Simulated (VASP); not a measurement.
A run of VASP 6.6.1 is set up as follows.

File INCAR:

```
SYSTEM = EuRu
PREC     = Accurate       ! precision mode
ENCUT    = 520            ! plane-wave cutoff, eV
EDIFF    = 1E-6           ! SCF threshold, eV
ISMEAR   = 0              ! smearing method
SIGMA    = 0.1671         ! smearing width, eV
LREAL    = .FALSE.        ! projectors in reciprocal space
LASPH    = .TRUE.         ! aspherical terms in the spheres
NELM     = 150            ! most SCF steps
ALGO     = Normal         ! electronic algorithm
ISIF     = 2              ! what is computed and relaxed
LWAVE    = .FALSE.        ! write WAVECAR
LCHARG   = .FALSE.        ! write CHGCAR
ISPIN    = 2              ! spin polarisation
MAGMOM   = 7 -7 2 -2      ! initial moments
LORBIT   = 11             ! projections on sites
LMAXMIX  = 6              ! l up to which the mixer works
GGA      = CA             ! functional
NBANDS   = 43             ! bands
```

The input KPOINTS:

```
Automatic mesh
0
Gamma
  4 4 4
  0 0.5 0
```

The input POSCAR:

```
EuRu
1.0
    4.4073780000     -0.2162990000     -1.0368260000
    1.0488020000      5.2178980000      1.0014970000
    0.7818110000      0.2191060000      4.3429470000
Eu Ru
2 2
Direct
    0.7143380000      0.8638660000      0.4649860000
    0.1808850000      0.0138990000      0.9293620000
    0.2763060000      0.4047430000      0.3450960000
    0.6366920000      0.3682580000      0.9006900000
```

Potentials or basis: VASP PAW PBE potentials, release 64 (Eu, Ru_pv).

Command:

```console
$ cat potpaw_PBE.64/Eu/POTCAR potpaw_PBE.64/Ru_pv/POTCAR > POTCAR
$ mpirun -np 1 vasp_std > vasp.out
```

Q: Predict the largest force.

A: 1.618 eV/Å.

Q: Estimate the pressure.

A: -14.2 GPa.

Q: Estimate the net moment.

A: 0.17 μB per cell.

Q: Estimate the site moments.

A: Eu +6.49, -6.45; Ru +0.10, +0.03 μB.

Forces in eV/Å, atoms in the order of the input:
```
Eu  -0.108 -0.560 -0.053
Eu   0.162  0.740 -0.221
Ru   1.341 -0.332 -0.531
Ru  -1.395  0.152  0.805
```

Caveat: the k points lie up to 0.37 Å⁻¹ apart; the PAW data sets were made with another functional, which shifts forces and pressure a little. The state reached can hang on the start; a lower one may exist.

Run time: the LDA single point behind this (4 atoms in its input) needed 10 min of wall time on one MPI rank of AMD EPYC 9R45 (Zen 5). The host was shared with other jobs.
